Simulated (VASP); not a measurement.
Here is a VASP 6.6.1 calculation.

The input INCAR:

```
ALGO     = Normal         # electronic algorithm
EDIFF    = 1E-6           # SCF threshold, eV
ENCUT    = 1330           # plane-wave cutoff, eV
GGA      = PS             # functional
GGA_COMPAT= F            
ISIF     = 2              # what is computed and relaxed
ISMEAR   = 0              # smearing method
LASPH    = T              # aspherical terms in the spheres
LCHARG   = F              # write CHGCAR
LREAL    = F              # projectors in reciprocal space
LWAVE    = F              # write WAVECAR
NBANDS   = 32             # bands
NELM     = 120            # most SCF steps
PREC     = Accurate       # precision mode
SIGMA    = 0.1            # smearing width, eV
```

The input KPOINTS:

```
k-points
0
Gamma
  2 2 2
```

POSCAR

```
VN2
1.0
   -2.1507500000      2.1507500000      2.4913500000
    2.1507500000     -2.1507500000      2.4913500000
    2.1507500000      2.1507500000     -2.4913500000
V N
2 4
Direct
    0.2500000000      0.2500000000      0.0000000000
    0.7500000000      0.7500000000      0.0000000000
    0.1151000000      0.6151000000      0.7302000000
    0.6151000000      0.8849000000      0.5000000000
    0.8849000000      0.3849000000      0.2698000000
    0.3849000000      0.1151000000      0.5000000000
```

Potentials or basis: VASP PAW PBE potentials, release 64 (V_sv, N_h).

Command:

```console
$ cat potpaw_PBE.64/V_sv/POTCAR potpaw_PBE.64/N_h/POTCAR > POTCAR
$ mpirun -np 1 vasp_std > vasp.out
```

Q: What does it give for the largest force?

A: 0.143 eV/Å.

Q: What does it give for the band gap on the k mesh?

A: Zero (bands 23 and 24 overlap by 0.14 eV).

Q: Predict the pressure.

A: -7.8 GPa.

Forces on the atoms (eV/Å):
```
V    0.000  0.000  0.000
V    0.000  0.000  0.000
N   -0.101 -0.101  0.000
N    0.101 -0.101  0.000
N    0.101  0.101  0.000
N   -0.101  0.101  0.000
```

Caveat: the k points lie up to 0.96 Å⁻¹ apart, too coarse for converged energies, forces and pressures; the PAW data sets were made with another functional, which shifts forces and pressure a little; the run has no spin polarisation. With open d or f shells a metallic result of PBEsol can be an artefact of self-interaction; +U or a hybrid may open a gap.

The PBEsol single point behind this (6 atoms in its input) took 24 s on one MPI rank of AMD EPYC 9R45 (Zen 5). The host was shared with other jobs, which can slow a run.
